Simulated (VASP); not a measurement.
# MgS (I4/mmm) in VASP: single point with r2SCAN

Aim: the single point of MgS with r2SCAN.

All numbers are computed with VASP 6.6.1; they aren't measurements. Logs are shortened: lines on timing, memory, paths and dates and some standing lists are left out, and cuts for length are marked.

**1. The cell of the first run**

The structure is tetragonal, space group I4/mmm (No. 139). Conventional cell: a = 3.843 Å, b = 3.843 Å, c = 5.203 Å, α = 90.00°, β = 90.00°, γ = 90.00°. Mg (site symmetry 4/mmm) has 6 S at 2.60 to 2.72 Å within 3.4 Å. S (site symmetry 4/mmm) has 6 Mg at 2.60 to 2.72 Å within 3.4 Å.

**2. Single point, r2SCAN (biaxial xy strain +4.5%)**

The input, POSCAR:

```
MgS
1.0
    0.0000000000      2.7175456370      2.6015179370
    2.7175456370      0.0000000000      2.6015179370
    2.7175456370      2.7175456370      0.0000000000
Mg S
1 1
Direct
    0.0000000000      0.0000000000      0.0000000000
    0.5000000000      0.5000000000      0.5000000000
```

The input, INCAR.step1:

```
SYSTEM = MgS
PREC = Accurate
ENCUT = 920
ISMEAR = 0
SIGMA = 0.01
LREAL = .FALSE.
LASPH = .TRUE.
NELM = 120
NBANDS = 15
GGA = PE
ALGO = Normal
EDIFF = 1E-5
LWAVE = .TRUE.
LCHARG = .FALSE.
GGA_COMPAT = .FALSE.
```

The input, INCAR.step2:

```
SYSTEM = MgS
PREC = Accurate
ENCUT = 920
EDIFF = 1E-6
ISMEAR = 0
SIGMA = 0.01
LREAL = .FALSE.
LASPH = .TRUE.
NELM = 120
ALGO = Normal
ISIF = 2
LWAVE = .FALSE.
LCHARG = .FALSE.
METAGGA = R2SCAN
LMIXTAU = .TRUE.
NBANDS = 15
ISTART = 1
GGA_COMPAT = .FALSE.
```

The input, KPOINTS:

```
Automatic mesh
0
G
  8 8 8
  0 0 0
```

Potentials or basis: VASP PAW PBE potentials, release 64 (Mg_sv, S).

On the command line:

```bash
$ cat potpaw_PBE.64/Mg_sv/POTCAR potpaw_PBE.64/S/POTCAR > POTCAR
$ cp INCAR.step1 INCAR
$ mpirun -np 1 vasp_std > vasp.out
$ cp INCAR.step2 INCAR
$ mpirun -np 1 vasp_std > vasp.out
```

OUTCAR:

```text
SYSTEM = MgS
   PREC = Accurate
   ENCUT = 920
   EDIFF = 1E-6
   ISMEAR = 0
   LREAL = .FALSE.
   LASPH = .TRUE.
   NELM = 120
   ISIF = 2
   METAGGA = R2SCAN
   ISTART = 1

 ion  position               nearest neighbor table
   1  0.000  0.000  0.000-
   2  0.500  0.500  0.500-

  LATTYP: Found a body centered tetragonal cell.
 ALAT       =     3.8431898962
 C/A-ratio  =     1.3538326272

  Lattice vectors:

 A1 = (   0.0000000000,  -2.7175456370,  -2.6015179370)
 A2 = (   0.0000000000,   2.7175456370,  -2.6015179370)
 A3 = (   2.7175456370,   0.0000000000,   2.6015179370)

Analysis of symmetry for initial positions (statically):
=====================================================================
 Subroutine PRICEL returns:
 Original cell was already a primitive cell.

 Routine SETGRP: Setting up the symmetry group for a
 body centered tetragonal supercell.

 Subroutine GETGRP returns: Found 16 space group operations
 (whereof 16 operations were pure point group operations)
 out of a pool of 16 trial point group operations.

The static configuration has the point symmetry D_4h.

Analysis of symmetry for dynamics (positions and initial velocities):
=====================================================================
 Subroutine PRICEL returns:
 Original cell was already a primitive cell.

 Routine SETGRP: Setting up the symmetry group for a
 body centered tetragonal supercell.

 Subroutine GETGRP returns: Found 16 space group operations
 (whereof 16 operations were pure point group operations)
 out of a pool of 16 trial point group operations.

The dynamic configuration has the point symmetry D_4h.

 Subroutine INISYM returns: Found 16 space group operations
 (whereof 16 operations are pure point group operations),
 and found     1 'primitive' translations

----------------------------------------------------------------------------------------

                                     Primitive cell

  volume of cell :      38.4247

  direct lattice vectors                    reciprocal lattice vectors
     0.000000000  2.717545637  2.601517937    -0.183989550  0.183989550  0.192195484
     2.717545637  0.000000000  2.601517937     0.183989550 -0.183989550  0.192195484
     2.717545637  2.717545637  0.000000000     0.183989550  0.183989550 -0.192195484

  length of vectors
     3.762040652  3.762040652  3.843189896     0.323486342  0.323486342  0.323486342

  position of ions in fractional coordinates (direct lattice)
     0.000000000  0.000000000  0.000000000
     0.500000000  0.500000000  0.500000000

  ion indices of the primitive-cell ions
   primitive index   ion index
                 1           1
                 2           2

----------------------------------------------------------------------------------------

 KPOINTS: Automatic mesh

Automatic generation of k-mesh.
 Grid dimensions read from file:
 generate k-points for:    8    8    8

 Generating k-lattice:

  Cartesian coordinates                     Fractional coordinates (reciprocal lattice)
    -0.022998694  0.022998694  0.024024436     0.125000000  0.000000000  0.000000000
     0.022998694 -0.022998694  0.024024436     0.000000000  0.125000000  0.000000000
     0.022998694  0.022998694 -0.024024436     0.000000000  0.000000000  0.125000000

  Length of vectors
     0.040435793  0.040435793  0.040435793

  Shift w.r.t. Gamma in fractional coordinates (k-lattice)
     0.000000000  0.000000000  0.000000000

 Subroutine IBZKPT returns following result:
 ===========================================

 Found     59 irreducible k-points:

 Following reciprocal coordinates:
            Coordinates               Weight
  0.000000  0.000000  0.000000      1.000000
  0.125000 -0.000000  0.000000      8.000000
  0.250000 -0.000000  0.000000      8.000000
  0.375000 -0.000000  0.000000      8.000000
  0.500000 -0.000000  0.000000      4.000000
  0.125000  0.125000  0.000000      2.000000
[... 16 lines left out ...]
  0.250000 -0.000000  0.125000     16.000000
  0.375000 -0.000000  0.125000     16.000000
 [... further k-points ...]
   k-points           NKPTS =     59   k-points in BZ     NKDIM =     59   number of bands    NBANDS=     15
   number of dos      NEDOS =    301   number of ions     NIONS =      2
   total plane-waves  NPLWV =  64000
   dimension x,y,z NGX =    40 NGY =   40 NGZ =   40
   dimension x,y,z NGXF=    80 NGYF=   80 NGZF=   80
   ions per type =               1   1
   NGX,Y,Z   is equivalent  to a cutoff of  17.68, 17.68, 17.30 a.u.
   NGXF,Y,Z  is equivalent  to a cutoff of  35.35, 35.35, 34.61 a.u.
 SYSTEM =  MgS
   PREC   = accura    normal or accurate (medium, high low for compatibility)
   ISTART =      1    job   : 0-new  1-cont  2-samecut
   ICHARG =      0    charge: 1-file 2-atom 10-const
   ISPIN  =      1    spin polarized calculation?
   LNONCOLLINEAR =      F non collinear calculations
   LSORBIT =      F    spin-orbit coupling
   LASPH  =      T    aspherical Exc in radial PAW
   ENCUT  =  920.0 eV  67.62 Ry    8.22 a.u.   9.30  9.30  9.50*2*pi/ulx,y,z
   NELM   =    120;   NELMIN=  2; NELMDL=  0     # of ELM steps
   EDIFF  = 0.1E-05   stopping-criterion for ELM
   LREAL  =      F    real-space projection
   EDIFFG = 0.1E-04   stopping-criterion for IOM
   NSW    =      0    number of steps for IOM
   IBRION =     -1    ionic relax: 0-MD 1-quasi-New 2-CG
   NFREE  =      0    steps in history (QN), initial steepest desc. (CG)
   ISIF   =      2    stress and relaxation
   ISYM   =      2    0-nonsym 1-usesym 2-fastsym
   POTIM  = 0.5000    time-step for ionic-motion
   TEBEG  =    0.0;   TEEND  =   0.0 temperature during run
   PSTRESS=    0.0 pullay stress
   NELECT =      16.0000    total number of electrons
   NUPDOWN=      -1.0000    fix difference up-down
   EMIN   =  10.00;   EMAX   =-10.00  energy-range for DOS
   EFERMI =   0.00;   METHOD = LEGACY
   ISMEAR =     0;   SIGMA  =   0.01  broadening in eV -4-tet -1-fermi 0-gaus
   EFERMI_NEDOS =   21; number of points for ismear=-14 and -15
   IALGO  =     38    algorithm
   IMIX   =      4    mixing-type and parameters
     AMIX     =   0.40;   BMIX     =  1.00
     AMIX_MAG =   1.60;   BMIX_MAG =  1.00
  volume/ion in A,a.u.               =      19.21       129.65
  Fermi-wavevector in a.u.,A,eV,Ry     =   1.222488  2.310168 20.333597  1.494477
  Thomas-Fermi vector in A             =   2.357633
   LORBIT       =      0    0 simple, 1 ext, 2 COOP (PROOUT), +10 PAW based schemes
   METAGGA = R2SCAN    functional components
   LHFCALC =     F    Hartree Fock is set to
   AEXX    =    0.0000 exact exchange contribution
   IVDW    =     0    specifies the selected vdW correction
   LEPSILON=     F    determine dielectric tensor
   LRPA    =     F    only Hartree local field effects (RPA)
 non-spin polarized calculation
 Gauss-broadening in eV      SIGMA  =   0.01
  energy-cutoff  :      920.00
  volume of cell :       38.42
 maximum number of plane-waves:      2465
 NGX is ok and might be reduce to    40

 number of electron      15.9999997 magnetization

 Free energy of the ion-electron system (eV)
  ---------------------------------------------------
  ext. energy  EPLUGINS =         0.00000000
  ---------------------------------------------------
  free energy    TOTEN  =       -15.47504363 eV

  energy without entropy =      -15.47504363  energy(sigma->0) =      -15.47504363

 E-fermi :   2.7468     XC(G=0):  -9.9282

 val. band max:        2.6973175186   @ k =   0.0000   0.0000   0.0000
 cond. band min:       5.8283548960   @ k =   0.5000   0.5000   0.0000
 fundamental gap:      3.1310373774
 Fermi energy:         2.7467885298

 k-point     1 :       0.0000    0.0000    0.0000
  band No.  band energies     occupation
      1     -75.1821      2.00000
      2     -40.2928      2.00000
      3     -40.2928      2.00000
      4     -40.2736      2.00000
      5     -10.0742      2.00000
      6       2.4929      2.00000
      7       2.6973      2.00000
      8       2.6973      2.00000
      9       6.5993      0.00000
     10      11.0684      0.00000
     11      11.0684      0.00000
     12      11.5079      0.00000
     13      13.1770      0.00000
     14      13.7357      0.00000
     15      15.8681      0.00000

 k-point     2 :       0.1250   -0.0000    0.0000
  band No.  band energies     occupation
      1     -75.1821      2.00000
      2     -40.2932      2.00000
      3     -40.2929      2.00000
      4     -40.2738      2.00000
      5      -9.9395      2.00000
      6       1.6694      2.00000
      7       2.5059      2.00000
      8       2.5876      2.00000
      9       7.3761      0.00000
     10      10.8473      0.00000
     11      11.2559      0.00000
     12      11.6112      0.00000
     13      12.6378      0.00000
     14      13.0359      0.00000
     15      15.7942      0.00000

 k-point     3 :       0.2500   -0.0000    0.0000
  band No.  band energies     occupation
      1     -75.1820      2.00000
      2     -40.2942      2.00000
      3     -40.2932      2.00000
      4     -40.2745      2.00000
      5      -9.5804      2.00000
      6       0.0533      2.00000
      7       2.3446      2.00000
      8       2.3470      2.00000
      9       7.9995      0.00000
     10      10.7302      0.00000
     11      11.1472      0.00000
     12      11.3668      0.00000
     13      13.4330      0.00000
     14      13.4694      0.00000
     15      15.0996      0.00000

 k-point     4 :       0.3750   -0.0000    0.0000
  band No.  band energies     occupation
      1     -75.1819      2.00000
      2     -40.2952      2.00000
      3     -40.2935      2.00000
      4     -40.2751      2.00000
      5      -9.1552      2.00000
      6      -1.2666      2.00000
      7       2.1338      2.00000
      8       2.2039      2.00000
      9       7.8212      0.00000
     10      10.0727      0.00000
     11      10.5603      0.00000
     12      12.5914      0.00000
     13      14.8120      0.00000
     14      15.3432      0.00000
     15      15.4544      0.00000
[... 307 lines left out ...]
 k-point    22 :       0.1250    0.0000    0.1250
  band No.  band energies     occupation
      1     -75.1821      2.00000
      2     -40.2934      2.00000
      3     -40.2930      2.00000
      4     -40.2738      2.00000
      5      -9.9021      2.00000
      6       1.7763      2.00000
      7       2.2074      2.00000
      8       2.4514      2.00000
      9       7.6686      0.00000
     10      10.2400      0.00000
     11      11.4694      0.00000
     12      11.7590      0.00000
     13      12.0074      0.00000
     14      13.8243      0.00000
     15      16.4417      0.00000

 k-point    23 :       0.2500   -0.0000    0.1250
  band No.  band energies     occupation
      1     -75.1820      2.00000
      2     -40.2942      2.00000
      3     -40.2932      2.00000
      4     -40.2743      2.00000
      5      -9.6243      2.00000
      6       0.5451      2.00000
      7       2.0338      2.00000
      8       2.1994      2.00000
      9       8.4249      0.00000
     10      10.0320      0.00000
     11      10.4083      0.00000
     12      12.0323      0.00000
     13      12.9217      0.00000
     14      14.1882      0.00000
     15      16.5111      0.00000

 k-point    24 :       0.3750   -0.0000    0.1250
  band No.  band energies     occupation
      1     -75.1819      2.00000
      2     -40.2951      2.00000
      3     -40.2935      2.00000
      4     -40.2749      2.00000
      5      -9.2174      2.00000
      6      -0.7799      2.00000
      7       1.7962      2.00000
      8       1.9541      2.00000
      9       8.4105      0.00000
     10       9.6262      0.00000
     11      11.2347      0.00000
     12      11.4675      0.00000
     13      14.4486      0.00000
     14      15.8408      0.00000
     15      16.1318      0.00000

 [... further k-points ...]

------------------------ aborting loop because EDIFF is reached ----------------------------------------

  FORCE on cell =-STRESS in cart. coord.  units (eV):
  Direction    XX          YY          ZZ          XY          YZ          ZX
  --------------------------------------------------------------------------------------
  -------------------------------------------------------------------------------------
  Total       -1.5741923     -1.5741923     -0.8539162      0.0000000     -0.0000000      0.0000000
  in kB      -65.6383810    -65.6383810    -35.6053570      0.0000000     -0.0000000      0.0000000
  external PRESSURE =     -55.6273730 kB  Pullay stress =       0.0000000 kB

 VOLUME and BASIS-vectors are now :
 -----------------------------------------------------------------------------
  energy-cutoff  :      920.00
  volume of cell :       38.42
      direct lattice vectors                 reciprocal lattice vectors
     0.000000000  2.717545637  2.601517937    -0.183989550  0.183989550  0.192195484
     2.717545637  0.000000000  2.601517937     0.183989550 -0.183989550  0.192195484
     2.717545637  2.717545637  0.000000000     0.183989550  0.183989550 -0.192195484

 POSITION                                       TOTAL-FORCE (eV/Angst)
 -----------------------------------------------------------------------------------
      0.00000      0.00000      0.00000         0.000000      0.000000      0.000000
      2.71755      2.71755      2.60152         0.000000     -0.000000      0.000000
 -----------------------------------------------------------------------------------
    total drift:                                0.000000     -0.000000     -0.000000

  FREE ENERGIE OF THE ION-ELECTRON SYSTEM (eV)
  ---------------------------------------------------
  free  energy   TOTEN  =       -15.4750436250 eV

  energy  without entropy=      -15.4750436250  energy(sigma->0) =      -15.47504363
```

Run time: 2.2 min. Hardware: 1 thread of Intel Xeon 6975P-C (Granite Rapids), shared host; peak memory 0.3 GiB.

Results:

- Free energy: -15.4750 eV
- Pressure: -5.6 GPa
- Band gap on the k mesh: 3.13 eV (least direct gap 3.90 eV)

Stress tensor (GPa, compression positive):
```
-6.56  0.00  0.00
 0.00 -6.56  0.00
 0.00  0.00 -3.56
```

Caveat: the cell differs from its parent crystal (biaxial xy strain +4.5%); the cell stands under tension; the PAW data sets were made with another functional, which shifts forces and pressure a little. A k mesh can miss the band edges.
